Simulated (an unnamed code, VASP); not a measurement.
## One calculation of BeSeO4, two programs

```
Be Se O
1.0
     4.85254    0.00000    0.00000
    -2.34951    4.24802    0.00000
    -0.19379   -0.36971    8.11819
Be Se O
2 2 8
Direct
  0.62893 0.29453 0.07761
  0.37203 0.71184 0.57886
  0.70439 0.37280 0.45313
  0.29154 0.62412 0.95040
  0.74213 0.25994 0.26419
  0.31949 0.97140 0.00186
  0.52318 0.56641 0.08285
  0.91472 0.35264 0.95450
  0.03571 0.68821 0.52293
  0.42235 0.47358 0.44992
  0.63866 0.08537 0.57868
  0.40686 0.59914 0.76283
```

Change from the starting cell: the structure that the rattled cell fell into.

Alike in both runs: task single point; functional PBE; k mesh 4 × 4 × 2; occupations gaussian, width 0.1 eV; no spin polarisation.

```csv
,VASP,unnamed code
version,VASP 6.6.1,unnamed code
potentials or method,"VASP PAW PBE potentials, release 64 (Be, Se, O), cutoff 520 eV","scalar-relativistic, plane waves, PAW"
valence electrons in the cell,64,84
```

```tsv
	VASP	unnamed code	unnamed code less VASP
gap on the k mesh at the Fermi level (eV)	3.91	3.95	+0.042
least direct gap on the mesh (eV)	4.01	4.05	+0.041
pressure (GPa)	1.0	-0.1	-1.03
rms of the force components (eV/Å)	0.119	0.005	-0.1138
```

Atom by atom the forces differ by 0.119 eV/Å (rms over components). One of these differences is far larger than is usual between the two programs; its cause wasn't traced. With one functional, cell and mesh, what is left measures potentials, basis and numerics. VASP's potentials hold 64 valence electrons a cell and the unnamed code's 84, so a difference there can come from the potentials and not from the codes.

Run times:

- unnamed code: 4.2 s of wall time on 4 threads of an Arm Neoverse V2, started by `dft run input.yaml --threads 4 --pin off --max-ram 8192MiB --backend cpu --events-out ev --progress --plain --runs-dir out`.

Each time is that of a single run on a shared host, so it is rough. A run may also have computed things that aren't shown. The unnamed code was a development build.
